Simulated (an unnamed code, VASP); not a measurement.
NiO2: VASP beside the unnamed code

File INCAR:

```
SYSTEM = NiO2
PREC = Accurate
ENCUT = 700
EDIFF = 1E-6
ISMEAR = 0
SIGMA = 0.05
LREAL = .FALSE.
LASPH = .TRUE.
NELM = 120
ALGO = Normal
ISIF = 2
LWAVE = .FALSE.
LCHARG = .FALSE.
GGA = PS
NBANDS = 22
GGA_COMPAT = .FALSE.
```

Contents of KPOINTS:

```
regular mesh
0
G
  12 12 6
  0 0 0
```

The input POSCAR:

```
NiO2
1.0
    2.7656549825      0.0000000000      0.0000000000
   -1.3828274913      2.3951274729      0.0000000000
    0.0000000000      0.0000000000      5.0387468126
Ni O
1 2
Direct
    0.0000000000      0.0000000000      0.5000000000
    0.6666666667      0.3333333333      0.6876599244
    0.3333333333      0.6666666667      0.3123400756
```

Input for the unnamed code:

```yaml
crystal:
  lattice:
    - [2.7656549825, 0.0, 0.0]
    - [-1.3828274913, 2.3951274729, 0.0]
    - [0.0, 0.0, 5.0387468126]
  atoms:
    - { symbol: Ni, position: [0.0, 0.0, 0.5] }
    - { symbol: O, position: [0.6666666667, 0.3333333333, 0.6876599244] }
    - { symbol: O, position: [0.3333333333, 0.6666666667, 0.3123400756] }
basis:
  ecutwfc: 520.0
kpoints:
  mp_grid: { grid: [12, 12, 6] }
hamiltonian:
  xc: pbesol
scf:
  occupations: { method: gaussian, width: 0.05 }
output:
  forces: true
  stress: true
  eigenvalues: true
  write_density: true
  write_potential: true
  elf: true
  volumetric_format: npy
```

Alike in both runs: task single point; functional PBEsol; k mesh 12 × 12 × 6; occupations gaussian, width 0.05 eV; no spin polarisation.

|  | VASP | unnamed code |
| --- | --- | --- |
| version | VASP 6.6.1 | unnamed code |
| potentials or method | VASP PAW PBE potentials, release 64 (Ni_sv_GW, O) | scalar-relativistic, plane waves, PAW |
| plane-wave cutoff (eV) | 700 | 520 |
| valence electrons in the cell | 30 | 30 |

VASP gave:

- gap on the k mesh at the Fermi level (eV): 1.10
- least direct gap on the mesh (eV): 1.32
- pressure (GPa): 1.5
- traceless stress, the component that is largest in VASP (GPa): -2.22
- rms of the force components (eV/Å): 0.014

Problem. What did the unnamed code give for the same quantities?

Solution. gap on the k mesh at the Fermi level (eV): 1.11; least direct gap on the mesh (eV): 1.33; pressure (GPa): 1.1; traceless stress, the component that is largest in VASP (GPa): -1.81; rms of the force components (eV/Å): 0.035.

VASP's potentials were made for PBE, not for PBEsol. Atom by atom the forces differ by 0.022 eV/Å (rms over components).

Time and hardware:

- unnamed code: 8.9 s of wall time on 1 thread of an Intel Xeon Platinum 8375C (Ice Lake), started by `dft run input.yaml --threads 1 --pin off --max-ram 2048MiB --backend cpu --events-out ev --progress --plain --runs-dir out`.

Each time is that of a single run on a shared host, so it is rough. A time includes anything else that the run computed. The unnamed code was a development build. These times show the scale of the cost.
